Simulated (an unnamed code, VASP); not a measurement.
One calculation of MgAl2Cl2, two programs

```
CELL_PARAMETERS angstrom
4.02458 0.00000 0.00000
-2.01229 3.48540 0.00000
0.00000 0.00000 6.93249
ATOMIC_POSITIONS crystal
Al 0.33333 0.66667 0.37730
Al 0.66667 0.33333 0.62270
Cl 0.33333 0.66667 0.73460
Cl 0.66667 0.33333 0.26540
Mg 0.00000 0.00000 0.00000
```

Alike in both runs: task single point; functional r2SCAN; k mesh 10 × 10 × 5; occupations fermi-dirac, width 0.0182 eV; no spin polarisation.

|  | VASP | unnamed code |
| --- | --- | --- |
| version | VASP 6.6.1 | unnamed code |
| potentials or method | VASP PAW PBE potentials, release 64 (Al, Cl, Mg) | PAW plane waves |
| plane-wave cutoff (eV) | 520 | 500 |
| valence electrons in the cell | 22 | 30 |

|  | VASP | unnamed code | unnamed code less VASP |
| --- | --- | --- | --- |
| pressure (GPa) | 17.2 | 17.1 | -0.03 |
| traceless stress, the component that is largest in VASP (GPa) | 4.38 | 4.39 | +0.007 |
| rms of the force components (eV/Å) | 1.356 | 1.353 | -0.0032 |

VASP's potentials were made for PBE, not for r2SCAN. Atom by atom the forces differ by 0.003 eV/Å (rms over components). VASP's potentials hold 22 valence electrons a cell and the unnamed code's 30, so a difference there can come from the potentials and not from the codes. The unnamed code's warnings: structure snapped to symmetry.
